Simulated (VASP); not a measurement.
# YbAl2B2 (P-3m1) in VASP: single point with PBE

Aim: the single point of YbAl2B2 with PBE.

Program: VASP 6.6.1. These are calculated values, not measurements. Logs are shortened: lines on timing, memory, paths and dates and some standing lists are left out, and cuts for length are marked.

## 1. The cell of the first run

It takes space group P-3m1 (No. 164, trigonal). Conventional cell: a = 3.743 Å, b = 3.743 Å, c = 6.332 Å, α = 90.00°, β = 90.00°, γ = 120.00°. Within 3.8 Å of Yb (site symmetry -3m) lie 6 B at 2.71 Å and 6 Al at 3.18 Å and 6 Yb at 3.74 Å. Within 3.0 Å of B (site symmetry 3m) lie 4 Al at 2.27 to 2.37 Å and 3 Yb at 2.71 Å. Al (site symmetry 3m) has 4 B at 2.27 to 2.37 Å and 3 Al at 2.73 Å within 3.0 Å.

## 2. Single point, PBE

Contents of POSCAR:

```
YbAl2B2
1.0
    1.8716270000      3.2417520000      0.0000000000
   -1.8716270000      3.2417520000      0.0000000000
    0.0000000000      0.0000000000      6.3319110000
Yb B Al
1 2 2
Direct
    0.0000000000      0.0000000000      0.0000000000
    0.3333300000      0.3333400000      0.2585000000
    0.6666700000      0.6666600000      0.7415000000
    0.3333300000      0.3333400000      0.6323000000
    0.6666700000      0.6666600000      0.3677000000
```

Contents of INCAR.step1:

```
  PREC = Accurate
  ENCUT = 450
  EDIFF = 1E-6
  ISMEAR = -1
  SIGMA = 0.1
  LREAL = False
  LASPH = True
  NELM = 300
  ALGO = Normal
  ISIF = 2
  LWAVE = False
  LCHARG = True
  LMAXMIX = 6
  GGA = PE
  NBANDS = 26
  GGA_COMPAT = False
  NEDOS = 2001
  LORBIT = 11
  AMIX = 0.1
  BMIX = 1E-4
  AMIX_MAG = 0.4
  BMIX_MAG = 1E-4
  KPAR = 4
```

Contents of KPOINTS.step1:

```
Automatic mesh
0
Gamma
  7 7 4
```

Contents of INCAR.step2:

```
  PREC = Accurate
  ENCUT = 450
  EDIFF = 1E-6
  ISMEAR = -5
  SIGMA = 0.1
  LREAL = False
  LASPH = True
  NELM = 200
  ALGO = Normal
  ISIF = 2
  LWAVE = False
  LCHARG = False
  LMAXMIX = 6
  GGA = PE
  LORBIT = 10
  NEDOS = 1001
  ICHARG = 11
  GGA_COMPAT = False
  KPAR = 4
```

Contents of KPOINTS.step2:

```
Automatic mesh
0
Gamma
  11 11 6
```

Potentials or basis: VASP PAW PBE potentials, release 64 (Yb, B, Al).

Started as:

```bash
$ cat potpaw_PBE.64/Yb/POTCAR potpaw_PBE.64/B/POTCAR potpaw_PBE.64/Al/POTCAR > POTCAR
$ cp INCAR.step1 INCAR
$ cp KPOINTS.step1 KPOINTS
$ mpirun -np 4 vasp_std > vasp.out
$ cp INCAR.step2 INCAR
$ cp KPOINTS.step2 KPOINTS
$ mpirun -np 4 vasp_std > vasp.out
```

OUTCAR:

```text
PREC = Accurate
   ENCUT = 450
   EDIFF = 1E-6
   ISMEAR = -5
   LREAL = False
   LASPH = True
   NELM = 200
   ISIF = 2
   GGA = PE
   LORBIT = 10
   ICHARG = 11

 ion  position               nearest neighbor table
   1  0.000  0.000  0.000-   3 2.71   2 2.71   3 2.71   2 2.71   3 2.71   2 2.71   4 3.18   5 3.18
                             5 3.18   4 3.18   5 3.18   4 3.18
   2  0.333  0.333  0.258-   5 2.27   5 2.27   5 2.27   4 2.37   1 2.71   1 2.71   1 2.71
   3  0.667  0.667  0.742-   4 2.27   4 2.27   4 2.27   5 2.37   1 2.71   1 2.71   1 2.71
   4  0.333  0.333  0.632-   3 2.27   3 2.27   3 2.27   2 2.37   5 2.73   5 2.73   5 2.73   1 3.18
                             1 3.18   1 3.18
   5  0.667  0.667  0.368-   2 2.27   2 2.27   2 2.27   3 2.37   4 2.73   4 2.73   4 2.73   1 3.18
                             1 3.18   1 3.18

  LATTYP: Found a hexagonal cell.
 ALAT       =     3.7432530848
 C/A-ratio  =     1.6915530039

  Lattice vectors:

 A1 = (   1.8716270000,  -3.2417520000,   0.0000000000)
 A2 = (   1.8716270000,   3.2417520000,   0.0000000000)
 A3 = (   0.0000000000,   0.0000000000,   6.3319110000)

Analysis of symmetry for initial positions (statically):
=====================================================================
 Subroutine PRICEL returns:
 Original cell was already a primitive cell.

 Routine SETGRP: Setting up the symmetry group for a
 hexagonal supercell.

 Subroutine GETGRP returns: Found  4 space group operations
 (whereof  4 operations were pure point group operations)
 out of a pool of 24 trial point group operations.

The static configuration has the point symmetry C_2h.

Analysis of symmetry for dynamics (positions and initial velocities):
=====================================================================
 Subroutine PRICEL returns:
 Original cell was already a primitive cell.

 Routine SETGRP: Setting up the symmetry group for a
 hexagonal supercell.

 Subroutine GETGRP returns: Found  4 space group operations
 (whereof  4 operations were pure point group operations)
 out of a pool of 24 trial point group operations.

The dynamic configuration has the point symmetry C_2h.

 Subroutine INISYM returns: Found  4 space group operations
 (whereof  4 operations are pure point group operations),
 and found     1 'primitive' translations

----------------------------------------------------------------------------------------

                                     Primitive cell

  volume of cell :      76.8358

  direct lattice vectors                    reciprocal lattice vectors
     1.871627000  3.241752000  0.000000000     0.267147247  0.154237585  0.000000000
    -1.871627000  3.241752000  0.000000000    -0.267147247  0.154237585  0.000000000
     0.000000000  0.000000000  6.331911000     0.000000000  0.000000000  0.157930205

  length of vectors
     3.743253085  3.743253085  6.331911000     0.308475095  0.308475095  0.157930205

  position of ions in fractional coordinates (direct lattice)
     0.000000000  0.000000000  0.000000000
     0.333330000  0.333340000  0.258500000
     0.666670000  0.666660000  0.741500000
     0.333330000  0.333340000  0.632300000
     0.666670000  0.666660000  0.367700000

  ion indices of the primitive-cell ions
   primitive index   ion index
                 1           1
                 2           2
                 3           3
                 4           4
                 5           5

----------------------------------------------------------------------------------------

 KPOINTS: Automatic mesh

Automatic generation of k-mesh.
 Grid dimensions read from file:
 generate k-points for:   11   11    6

 Generating k-lattice:

  Cartesian coordinates                     Fractional coordinates (reciprocal lattice)
     0.024286113  0.014021599  0.000000000     0.090909091 -0.000000000  0.000000000
    -0.024286113  0.014021599  0.000000000    -0.000000000  0.090909091  0.000000000
     0.000000000  0.000000000  0.026321701     0.000000000  0.000000000  0.166666667

  Length of vectors
     0.028043190  0.028043190  0.026321701

  Shift w.r.t. Gamma in fractional coordinates (k-lattice)
     0.000000000  0.000000000  0.000000000

 TETIRR: Found   2174 inequivalent tetrahedra from     4356

 Subroutine IBZKPT returns following result:
 ===========================================

 Found    204 irreducible k-points:

 Following reciprocal coordinates:
            Coordinates               Weight
  0.000000  0.000000  0.000000      1.000000
  0.090909  0.000000  0.000000      4.000000
  0.000000  0.090909  0.000000      2.000000
  0.181818  0.000000  0.000000      4.000000
  0.000000  0.181818  0.000000      2.000000
  0.272727  0.000000  0.000000      4.000000
[... 16 lines left out ...]
 -0.454545  0.090909  0.000000      4.000000
 -0.090909  0.454545  0.000000      2.000000
 [... further k-points ...]
   k-points           NKPTS =    204   k-points in BZ     NKDIM =    204   number of bands    NBANDS=     22
   number of dos      NEDOS =   1001   number of ions     NIONS =      5
   total plane-waves  NPLWV =  37632
   dimension x,y,z NGX =    28 NGY =   28 NGZ =   48
   dimension x,y,z NGXF=    56 NGYF=   56 NGZF=   96
   ions per type =               1   2   2
   NGX,Y,Z   is equivalent  to a cutoff of  12.44, 12.44, 12.60 a.u.
   NGXF,Y,Z  is equivalent  to a cutoff of  24.87, 24.87, 25.21 a.u.
 SYSTEM =  unknown system
   PREC   = accura    normal or accurate (medium, high low for compatibility)
   ISTART =      0    job   : 0-new  1-cont  2-samecut
   ICHARG =     11    charge: 1-file 2-atom 10-const
   ISPIN  =      1    spin polarized calculation?
   LNONCOLLINEAR =      F non collinear calculations
   LSORBIT =      F    spin-orbit coupling
   LASPH  =      T    aspherical Exc in radial PAW
   ENCUT  =  450.0 eV  33.07 Ry    5.75 a.u.   6.47  6.47 10.95*2*pi/ulx,y,z
   NELM   =    200;   NELMIN=  2; NELMDL=  0     # of ELM steps
   EDIFF  = 0.1E-05   stopping-criterion for ELM
   LREAL  =      F    real-space projection
   EDIFFG = 0.1E-04   stopping-criterion for IOM
   NSW    =      0    number of steps for IOM
   IBRION =     -1    ionic relax: 0-MD 1-quasi-New 2-CG
   NFREE  =      0    steps in history (QN), initial steepest desc. (CG)
   ISIF   =      2    stress and relaxation
   ISYM   =      2    0-nonsym 1-usesym 2-fastsym
   POTIM  = 0.5000    time-step for ionic-motion
   TEBEG  =    0.0;   TEEND  =   0.0 temperature during run
   PSTRESS=    0.0 pullay stress
   NELECT =      36.0000    total number of electrons
   NUPDOWN=      -1.0000    fix difference up-down
   EMIN   =  10.00;   EMAX   =-10.00  energy-range for DOS
   EFERMI =   0.00;   METHOD = LEGACY
   ISMEAR =    -5;   SIGMA  =   0.10  broadening in eV -4-tet -1-fermi 0-gaus
   EFERMI_NEDOS =   21; number of points for ismear=-14 and -15
   IALGO  =     38    algorithm
   IMIX   =      4    mixing-type and parameters
     AMIX     =   0.40;   BMIX     =  1.00
     AMIX_MAG =   1.60;   BMIX_MAG =  1.00
  volume/ion in A,a.u.               =      15.37       103.70
  Fermi-wavevector in a.u.,A,eV,Ry     =   1.271514  2.402812 21.997179  1.616747
  Thomas-Fermi vector in A             =   2.404443
   LORBIT       =     10    0 simple, 1 ext, 2 COOP (PROOUT), +10 PAW based schemes
   GGA     = PE    functional components
   LHFCALC =     F    Hartree Fock is set to
   AEXX    =    0.0000 exact exchange contribution
   IVDW    =     0    specifies the selected vdW correction
   LEPSILON=     F    determine dielectric tensor
   LRPA    =     F    only Hartree local field effects (RPA)
 non-spin polarized calculation
 Fermi weights with tetrahedron method with Bloechl corrections
  energy-cutoff  :      450.00
  volume of cell :       76.84
 maximum number of plane-waves:      1690
 NGX is ok and might be reduce to    28

 number of electron      35.9999989 magnetization

 Free energy of the ion-electron system (eV)
  ---------------------------------------------------
  ext. energy  EPLUGINS =         0.00000000
  ---------------------------------------------------
  free energy    TOTEN  =       -24.93678884 eV

  energy without entropy =      -24.93678884  energy(sigma->0) =      -24.93678884

 E-fermi :   4.4311     XC(G=0): -10.5874

 val. band max:        4.4675412570   @ k =   0.0909   0.0000   0.5000
 cond. band min:       4.3222237694   @ k =   0.3636   0.1818   0.5000
 fundamental gap:     -0.1453174876
 Fermi energy:         4.4310971689

 k-point     1 :       0.0000    0.0000    0.0000
  band No.  band energies     occupation
      1     -46.6052      2.00000
      2     -18.8665      2.00000
      3     -18.6702      2.00000
      4     -18.6702      2.00000
      5      -5.7534      2.00000
      6      -2.4999      2.00000
[... 14 lines left out ...]
     21       8.3744      0.00000
     22       8.4158      0.00000

 k-point     2 :       0.0909    0.0000    0.0000
  band No.  band energies     occupation
      1     -46.6044      2.00000
      2     -18.8625      2.00000
      3     -18.6913      2.00000
      4     -18.6750      2.00000
      5      -5.6433      2.00000
      6      -2.4416      2.00000
[... 14 lines left out ...]
     21       8.1256      0.00000
     22       8.9465      0.00000

 k-point     3 :       0.0000    0.0909    0.0000
  band No.  band energies     occupation
      1     -46.6044      2.00000
      2     -18.8625      2.00000
      3     -18.6913      2.00000
      4     -18.6750      2.00000
      5      -5.6433      2.00000
      6      -2.4416      2.00000
[... 14 lines left out ...]
     21       8.1255      0.00000
     22       8.6643      0.00000

 k-point     4 :       0.1818    0.0000    0.0000
  band No.  band energies     occupation
      1     -46.6024      2.00000
      2     -18.8515      2.00000
      3     -18.7472      2.00000
      4     -18.6878      2.00000
      5      -5.3181      2.00000
      6      -2.2740      2.00000
[... 14 lines left out ...]
     21       8.1263      0.00000
     22       8.8727      0.00000

 k-point     5 :       0.0000    0.1818    0.0000
  band No.  band energies     occupation
      1     -46.6024      2.00000
      2     -18.8515      2.00000
      3     -18.7472      2.00000
      4     -18.6878      2.00000
      5      -5.3181      2.00000
      6      -2.2741      2.00000
[... 417 lines left out ...]
 k-point    22 :      -0.0909    0.3636    0.0000
  band No.  band energies     occupation
      1     -46.5962      2.00000
      2     -18.9024      2.00000
      3     -18.8178      2.00000
      4     -18.7375      2.00000
      5      -3.6422      2.00000
      6      -1.8815      2.00000
[... 14 lines left out ...]
     21       8.6154      0.00000
     22       9.3905      0.00000

 k-point    23 :      -0.4545    0.0909    0.0000
  band No.  band energies     occupation
      1     -46.5954      2.00000
      2     -18.9204      2.00000
      3     -18.8139      2.00000
      4     -18.7431      2.00000
      5      -3.0853      2.00000
      6      -2.2381      2.00000
[... 14 lines left out ...]
     21       8.4172      0.00000
     22       9.8581      0.00000

 k-point    24 :      -0.0909    0.4545    0.0000
  band No.  band energies     occupation
      1     -46.5954      2.00000
      2     -18.9204      2.00000
      3     -18.8139      2.00000
      4     -18.7430      2.00000
      5      -3.0854      2.00000
      6      -2.2380      2.00000
[... 14 lines left out ...]
     21       8.4171      0.00000
     22       9.8716      0.00000

 [... further k-points ...]

------------------------ aborting loop because EDIFF is reached ----------------------------------------

  FORCE on cell =-STRESS in cart. coord.  units (eV):
  Direction    XX          YY          ZZ          XY          YZ          ZX
  --------------------------------------------------------------------------------------
  -------------------------------------------------------------------------------------
  Total      -17.6513394    -17.6515983    -17.6566652     -0.0002341     -0.0079744      0.0138121
  in kB     -368.0648645   -368.0702618   -368.1759169     -0.0048820     -0.1662821      0.2880092
  external PRESSURE =    -368.1036811 kB  Pullay stress =       0.0000000 kB

 VOLUME and BASIS-vectors are now :
 -----------------------------------------------------------------------------
  energy-cutoff  :      450.00
  volume of cell :       76.84
      direct lattice vectors                 reciprocal lattice vectors
     1.871627000  3.241752000  0.000000000     0.267147247  0.154237585  0.000000000
    -1.871627000  3.241752000  0.000000000    -0.267147247  0.154237585  0.000000000
     0.000000000  0.000000000  6.331911000     0.000000000  0.000000000  0.157930205

 POSITION                                       TOTAL-FORCE (eV/Angst)
 -----------------------------------------------------------------------------------
      0.00000      0.00000      0.00000        -0.000000      0.000000      0.000000
     -0.00002      2.16118      1.63680        -0.000075      0.000043      0.659168
      0.00002      4.32233      4.69511         0.000075     -0.000043     -0.659168
     -0.00002      2.16118      4.00367        -0.003482      0.002010      0.458408
      0.00002      4.32233      2.32824         0.003482     -0.002010     -0.458408
 -----------------------------------------------------------------------------------
    total drift:                               -0.000000     -0.000000      0.000000

  FREE ENERGIE OF THE ION-ELECTRON SYSTEM (eV)
  ---------------------------------------------------
  free  energy   TOTEN  =       -24.9367888399 eV

  energy  without entropy=      -24.9367888399  energy(sigma->0) =      -24.93678884

 total charge

# of ion       s       p       d       f       tot
--------------------------------------------------
    1        2.144   6.062   0.503  13.478  22.186
    2        0.701   1.015   0.000   0.000   1.717
    3        0.701   1.015   0.000   0.000   1.717
    4        0.395   0.395   0.000   0.000   0.791
    5        0.395   0.395   0.000   0.000   0.791
--------------------------------------------------
tot          4.337   8.884   0.503  13.478  27.201
```

Wall time 2.8 min (4 MPI ranks of Intel Xeon Platinum 8375C at 2.90GHz (Ice Lake), shared host); peak memory 0.45 GiB.

Results:

```yaml
Valence_electrons_inside_the_program's_atomic_spheres: Yb 22.19; B 1.72; Al 0.79
```

Levels at points of the mesh, in eV from the Fermi level:
```tsv
k point	band 16	band 17	band 18	band 19	band 20	band 21
(0.00, 0.00, 0.00)	-0.39	1.53	1.53	1.54	2.81	3.94
(0.00, 0.00, 0.50)	0.21	0.21	0.51	0.51	3.26	3.44
```

Caveat: spin-orbit coupling is left out, which moves the levels of the heavy elements. Spin polarisation is off, so any magnetic state and its effect on volume and gap are missing.
